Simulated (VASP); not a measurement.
# CoNiO2 (P4/mmm) in VASP: further runs, part 2 of 2

VASP 6.6.1. The steps go on from the part before.

### Step 4. Single point, PBEsol, collinear spin, ferromagnetic start

This run uses another cell than the first one, of 9.21 Å³/atom.

INCAR

```
SYSTEM = CoNiO2
  PREC = Accurate
  ENCUT = 520
  EDIFF = 1E-6
  ISMEAR = -1
  SIGMA = 0.05
  LREAL = .FALSE.
  LASPH = .TRUE.
  NELM = 150
  ALGO = Normal
  ISIF = 2
  LWAVE = .FALSE.
  LCHARG = .FALSE.
  ISPIN = 2
  MAGMOM = 1 2 0 0
  LORBIT = 11
  LMAXMIX = 4
  GGA = PS
  NBANDS = 28
```

KPOINTS

```
Automatic mesh
0
G
  9 9 6
  0 0 0
```

POSCAR

```
CoNiO2
1.0
    2.9735937763      0.0000000000      0.0000000000
    0.0000000000      2.9735937763      0.0000000000
    0.0000000000      0.0000000000      4.1652200993
Ni Co O
1 1 2
Direct
    0.0000000000      0.0000000000      0.0000000000
    0.5000000000      0.5000000000      0.5000000000
    0.0000000000      0.0000000000      0.5000000000
    0.5000000000      0.5000000000      0.0000000000
```

Potentials or basis: VASP PAW PBE potentials, release 64 (Ni, Co, O).

Launch:

```console
> cat potpaw_PBE.64/Ni/POTCAR potpaw_PBE.64/Co/POTCAR potpaw_PBE.64/O/POTCAR > POTCAR
> mpirun -np 1 vasp_std > vasp.out
```

OUTCAR:

```text
SYSTEM = CoNiO2
   PREC = Accurate
   ENCUT = 520
   EDIFF = 1E-6
   ISMEAR = -1
   LREAL = .FALSE.
   LASPH = .TRUE.
   NELM = 150
   ISIF = 2
   ISPIN = 2
   LORBIT = 11
   GGA = PS

 ion  position               nearest neighbor table
   1  0.000  0.000  0.000-   3 2.08   3 2.08   4 2.10   4 2.10   4 2.10   4 2.10   2 2.96   2 2.96
                             2 2.96   2 2.96   2 2.96   2 2.96   2 2.96   2 2.96
   2  0.500  0.500  0.500-   4 2.08   4 2.08   3 2.10   3 2.10   3 2.10   3 2.10   1 2.96   1 2.96
                             1 2.96   1 2.96   1 2.96   1 2.96   1 2.96   1 2.96
   3  0.000  0.000  0.500-   1 2.08   1 2.08   2 2.10   2 2.10   2 2.10   2 2.10
   4  0.500  0.500  0.000-   2 2.08   2 2.08   1 2.10   1 2.10   1 2.10   1 2.10

  LATTYP: Found a simple tetragonal cell.
 ALAT       =     2.9735937763
 C/A-ratio  =     1.4007360832

  Lattice vectors:

 A1 = (   2.9735937763,   0.0000000000,   0.0000000000)
 A2 = (   0.0000000000,   2.9735937763,   0.0000000000)
 A3 = (   0.0000000000,   0.0000000000,   4.1652200993)

Analysis of symmetry for initial positions (statically):
=====================================================================
 Subroutine PRICEL returns:
 Original cell was already a primitive cell.

 Routine SETGRP: Setting up the symmetry group for a
 simple tetragonal supercell.

 Subroutine GETGRP returns: Found 16 space group operations
 (whereof 16 operations were pure point group operations)
 out of a pool of 16 trial point group operations.

The static configuration has the point symmetry D_4h.

Analysis of symmetry for dynamics (positions and initial velocities):
=====================================================================
 Subroutine PRICEL returns:
 Original cell was already a primitive cell.

 Routine SETGRP: Setting up the symmetry group for a
 simple tetragonal supercell.

 Subroutine GETGRP returns: Found 16 space group operations
 (whereof 16 operations were pure point group operations)
 out of a pool of 16 trial point group operations.

[... 169 lines left out ...]
 cond. band min:       8.0228320061   @ k =   0.1111   0.1111   0.3333
 fundamental gap:      0.0042635322
 Fermi energy:         8.0200626542

 spin component 1

 k-point     1 :       0.0000    0.0000    0.0000
  band No.  band energies     occupation
      1     -12.4931      1.00000
      2     -11.0709      1.00000
      3       0.8963      1.00000
      4       3.4319      1.00000
      5       3.4319      1.00000
      6       4.2038      1.00000
[... 709 lines left out ...]
     26      22.9418      0.00000
     27      28.0177      0.00000

 [... further k-points ...]

 spin component 2

 k-point     1 :       0.0000    0.0000    0.0000
  band No.  band energies     occupation
      1     -12.1607      1.00000
      2     -10.6881      1.00000
      3       1.1686      1.00000
      4       3.7885      1.00000
      5       3.7885      1.00000
      6       5.0919      1.00000
[... 709 lines left out ...]
     26      23.4091      0.00000
     27      28.3284      0.00000

 [... further k-points ...]

 [bands above 27 left out]

------------------------ aborting loop because EDIFF is reached ----------------------------------------

  FORCE on cell =-STRESS in cart. coord.  units (eV):
  Direction    XX          YY          ZZ          XY          YZ          ZX
  --------------------------------------------------------------------------------------
  -------------------------------------------------------------------------------------
  Total       -2.0411304     -2.0411304     -1.6538480      0.0000000      0.0000000      0.0000000
  in kB      -88.7932798    -88.7932798    -71.9457155      0.0000000      0.0000000      0.0000000
  external PRESSURE =     -83.1774251 kB  Pullay stress =       0.0000000 kB

 VOLUME and BASIS-vectors are now :
 -----------------------------------------------------------------------------
  energy-cutoff  :      520.00
  volume of cell :       36.83
      direct lattice vectors                 reciprocal lattice vectors
     2.973593776  0.000000000  0.000000000     0.336293413  0.000000000  0.000000000
     0.000000000  2.973593776  0.000000000     0.000000000  0.336293413  0.000000000
     0.000000000  0.000000000  4.165220099     0.000000000  0.000000000  0.240083351

 POSITION                                       TOTAL-FORCE (eV/Angst)
 -----------------------------------------------------------------------------------
      0.00000      0.00000      0.00000         0.000000      0.000000      0.000000
      1.48680      1.48680      2.08261         0.000000      0.000000      0.000000
      0.00000      0.00000      2.08261         0.000000      0.000000      0.000000
      1.48680      1.48680      0.00000         0.000000      0.000000      0.000000
 -----------------------------------------------------------------------------------
    total drift:                                0.000000     -0.000000     -0.000000

  FREE ENERGIE OF THE ION-ELECTRON SYSTEM (eV)
  ---------------------------------------------------
  free  energy   TOTEN  =       -26.3369084764 eV

  energy  without entropy=      -26.2783941673  energy(sigma->0) =      -26.30765132

 total charge

# of ion       s       p       d       tot
------------------------------------------
    1        0.327   0.392   8.338   9.057
    2        0.310   0.389   7.181   7.880
    3        1.556   3.391   0.000   4.947
    4        1.560   3.369   0.000   4.928
--------------------------------------------------
tot          3.752   7.541  15.519  26.812

 magnetization (x)

# of ion       s       p       d       tot
------------------------------------------
    1        0.010   0.009   0.761   0.780
    2        0.019   0.020   2.334   2.372
    3        0.025   0.192   0.000   0.217
    4        0.021   0.140   0.000   0.161
--------------------------------------------------
tot          0.076   0.360   3.095   3.531
```

stdout:

```text
POSCAR found type information on POSCAR NiCoO
 POSCAR found :  3 types and       4 ions
 scaLAPACK will be used
 -----------------------------------------------------------------------------
|                                                                             |
|                                                                             |
|     You enforced a specific xc type in the INCAR file but a different       |
|     I HOPE YOU KNOW WHAT YOU ARE DOING!                                     |
|                                                                             |
 -----------------------------------------------------------------------------

 LDA part: xc-table for (Slater+PW92), standard interpolation
 POSCAR, INCAR and KPOINTS ok, starting setup
 FFT: planning ... GRIDC
 FFT: planning ... GRID_SOFT
 FFT: planning ... GRID
 WAVECAR not read
 entering main loop
```

It took 2.1 min on 1 thread of Intel Xeon Platinum 8488C (Sapphire Rapids), shared host; peak memory 0.23 GiB.

Results:

```yaml
Free_energy: -26.3369 eV
Pressure: -8.3 GPa
Net_moment: 3.60 μB per cell
Site_moments: Ni +0.78; Co +2.37; O +0.22, +0.16 μB
Valence_electrons_inside_the_program's_atomic_spheres: Ni 9.06; Co 7.88; O 4.95, 4.93
```

Caveat: the cell stands under tension; the PAW data sets were made with another functional, which shifts forces and pressure a little; semilocal functionals often make such compounds metallic where correlation or magnetic order opens a gap, which also shifts bond lengths.

### Step 5. Single point, PBEsol, collinear spin, ferromagnetic start

This run uses another cell than the first one, of 9.40 Å³/atom.

INCAR

```
SYSTEM = CoNiO2
PREC     = Accurate       ! precision mode
ENCUT    = 520            ! plane-wave cutoff, eV
EDIFF    = 1E-6           ! SCF threshold, eV
ISMEAR   = -1             ! smearing method
SIGMA    = 0.05           ! smearing width, eV
LREAL    = .FALSE.        ! projectors in reciprocal space
LASPH    = .TRUE.         ! aspherical terms in the spheres
NELM     = 150            ! most SCF steps
ALGO     = Normal         ! electronic algorithm
ISIF     = 2              ! what is computed and relaxed
LWAVE    = .FALSE.        ! write WAVECAR
LCHARG   = .FALSE.        ! write CHGCAR
ISPIN    = 2              ! spin polarisation
MAGMOM   = 1 2 0 0        ! initial moments
LORBIT   = 11             ! projections on sites
LMAXMIX  = 4              ! l up to which the mixer works
GGA      = PS             ! functional
NBANDS   = 28             ! bands
```

KPOINTS

```
regular mesh
0
G
  9 9 6
  0 0 0
```

POSCAR

```
CoNiO2
1.0
    2.9941019676      0.0000000000      0.0000000000
    0.0000000000      2.9941019676      0.0000000000
    0.0000000000      0.0000000000      4.1939466629
Ni Co O
1 1 2
Direct
    0.0000000000      0.0000000000      0.0000000000
    0.5000000000      0.5000000000      0.5000000000
    0.0000000000      0.0000000000      0.5000000000
    0.5000000000      0.5000000000      0.0000000000
```

Launch:

```console
> cat potpaw_PBE.64/Ni/POTCAR potpaw_PBE.64/Co/POTCAR potpaw_PBE.64/O/POTCAR > POTCAR
> mpirun -np 1 vasp_std > vasp.out
```

Run time: 2.1 min. Hardware: 1 thread of Intel Xeon Platinum 8488C (Sapphire Rapids), shared host; peak memory 0.23 GiB.

It converged, with:

```
Free energy                                           : -26.2912 eV
Pressure                                              : -11.2 GPa
Net moment                                            : 3.83 μB per cell
Site moments                                          : Ni +0.88; Co +2.45; O +0.24, +0.18 μB
Valence electrons inside the program's atomic spheres : Ni 9.02; Co 7.84; O 4.94, 4.92
```

Stress tensor (GPa, compression positive):
```
-11.78   0.00   0.00
  0.00 -11.78   0.00
  0.00   0.00 -10.03
```

Levels at points of the mesh, in eV from the Fermi level:
Spin up:
| k point | band 15 | band 16 | band 17 | band 18 | band 19 | band 20 | band 21 | band 22 |
| --- | --- | --- | --- | --- | --- | --- | --- | --- |
| (0.00, 0.00, 0.00) | -2.08 | -1.67 | -1.39 | -1.39 | 1.17 | 5.94 | 10.10 | 11.74 |
| (0.00, 0.00, 0.50) | -1.56 | -1.18 | -1.18 | -1.07 | 5.03 | 5.08 | 12.87 | 12.91 |
Spin down:
| k point | band 11 | band 12 | band 13 | band 14 | band 15 | band 16 | band 17 | band 18 |
| --- | --- | --- | --- | --- | --- | --- | --- | --- |
| (0.00, 0.00, 0.00) | -1.43 | -1.28 | -0.80 | -0.70 | -0.07 | -0.07 | 0.13 | 0.68 |
| (0.00, 0.00, 0.50) | -0.74 | -0.56 | -0.56 | 0.07 | 0.07 | 0.07 | 0.10 | 1.01 |

Caveat: the cell stands under tension; the PAW data sets were made with another functional, which shifts forces and pressure a little; semilocal functionals often make such compounds metallic where correlation or magnetic order opens a gap, which also shifts bond lengths. With open d or f shells a metallic result of PBEsol can be an artefact of self-interaction; +U or a hybrid may open a gap.

### Step 6. Single point, PBEsol, collinear spin, ferromagnetic start

INCAR

```
SYSTEM = CoNiO2
ALGO = Normal
EDIFF = 1E-7
ENCUT = 520
GGA = PS
ISIF = 2
ISMEAR = -1
ISPIN = 2
LASPH = .True.
LCHARG = .False.
LMAXMIX = 4
LORBIT = 11
LREAL = .False.
LWAVE = .False.
MAGMOM = 1 2 0 0
NBANDS = 28
NELM = 150
PREC = Accurate
SIGMA = 0.05
```

KPOINTS

```
k-points
0
Gamma
  9 9 6
  0 0 0
```

POSCAR

```
CoNiO2
1.0
    3.0143330000      0.0000000000      0.0000000000
    0.0000000000      3.0143330000      0.0000000000
    0.0000000000      0.0000000000      4.2222850000
Ni Co O
1 1 2
Direct
    0.0000000000      0.0000000000      0.0000000000
    0.5000000000      0.5000000000      0.5000000000
    0.0000000000      0.0000000000      0.5000000000
    0.5000000000      0.5000000000      0.0000000000
```

Potentials or basis: VASP PAW PBE potentials, release 64 (Ni, Co, O).

Launch:

```console
> cat potpaw_PBE.64/Ni/POTCAR potpaw_PBE.64/Co/POTCAR potpaw_PBE.64/O/POTCAR > POTCAR
> mpirun -np 1 vasp_std > vasp.out
```

Run time: 5.6 min. Hardware: 1 thread of Intel Xeon Platinum 8488C (Sapphire Rapids), shared host; peak memory 0.23 GiB.

The run converged. Its results:

```
Free energy                                           : -26.2386 eV
Pressure                                              : -12.4 GPa
Net moment                                            : 4.47 μB per cell
Site moments                                          : Ni +1.32; Co +2.50; O +0.29, +0.27 μB
Valence electrons inside the program's atomic spheres : Ni 8.95; Co 7.80; O 4.94, 4.92
```

Stress tensor (GPa, compression positive):
```
-12.88   0.00   0.00
  0.00 -12.88   0.00
  0.00   0.00 -11.35
```

Levels at points of the mesh, in eV from the Fermi level:
Spin up:
| k point | band 14 | band 15 | band 16 | band 17 | band 18 | band 19 | band 20 | band 21 | band 22 | band 23 |
| --- | --- | --- | --- | --- | --- | --- | --- | --- | --- | --- |
| (0.00, 0.00, 0.00) | -2.57 | -2.48 | -2.05 | -1.61 | -1.61 | 1.07 | 5.79 | 10.00 | 11.63 | 15.72 |
| (0.00, 0.00, 0.50) | -1.73 | -1.60 | -1.46 | -1.40 | -1.40 | 4.88 | 4.99 | 12.66 | 12.73 | 12.87 |
Spin down:
```
           k point  band 9  band 10  band 11  band 12  band 13  band 14  band 15  band 16  band 17  band 18
(0.00, 0.00, 0.00)   -2.34    -1.36    -1.36    -1.22    -0.53    -0.45    -0.06    -0.06     0.16     0.70
(0.00, 0.00, 0.50)   -1.98    -1.61    -0.50    -0.50    -0.45     0.08     0.11     0.11     0.32     0.98
```

Caveat: the cell stands under tension; the PAW data sets were made with another functional, which shifts forces and pressure a little; semilocal functionals often make such compounds metallic where correlation or magnetic order opens a gap, which also shifts bond lengths. With open d or f shells a metallic result of PBEsol can be an artefact of self-interaction; +U or a hybrid may open a gap.

### Step 7. Summary

| potentials or basis | fixed moment (μB) | cell | k mesh | cutoff (eV) | gap on the mesh (eV) | pressure (GPa) | moment (μB) |
| --- | --- | --- | --- | --- | --- | --- | --- |
| VASP PAW PBE potentials, release 64 (Ni_sv_GW, Co_sv, O) | 3.8 | a = 3.014, b = 3.014, c = 4.222 Å, 4 atoms | 7 × 7 × 5 | 700 | - | -16.0 | 3.80 |
| VASP PAW PBE potentials, release 64 (Ni, Co, O) | - | a = 2.953, b = 2.953, c = 4.136 Å, 4 atoms | 9 × 9 × 6 | 520 | none | -5.3 | 3.38 |
| VASP PAW PBE potentials, release 64 (Ni, Co, O) | - | a = 2.974, b = 2.974, c = 4.165 Å, 4 atoms | 9 × 9 × 6 | 520 | none | -8.3 | 3.60 |
| VASP PAW PBE potentials, release 64 (Ni, Co, O) | - | a = 2.994, b = 2.994, c = 4.194 Å, 4 atoms | 9 × 9 × 6 | 520 | none | -11.2 | 3.83 |
| VASP PAW PBE potentials, release 64 (Ni, Co, O) | - | a = 3.014, b = 3.014, c = 4.222 Å, 4 atoms | 9 × 9 × 6 | 520 | none | -12.4 | 4.47 |

Alike in all rows: task single point; level PBEsol; spin collinear, ferromagnetic start; smearing fermi-dirac 0.05 eV.

Caveats: the cell stands under tension; the PAW data sets were made with another functional, which shifts forces and pressure a little; semilocal functionals often make such compounds metallic where correlation or magnetic order opens a gap, which also shifts bond lengths (at least some runs); the total moment is fixed, so each spin has its own Fermi level and the state may be an excited one (at least some runs).

Absolute energies hang on the potentials; compare differences alone.
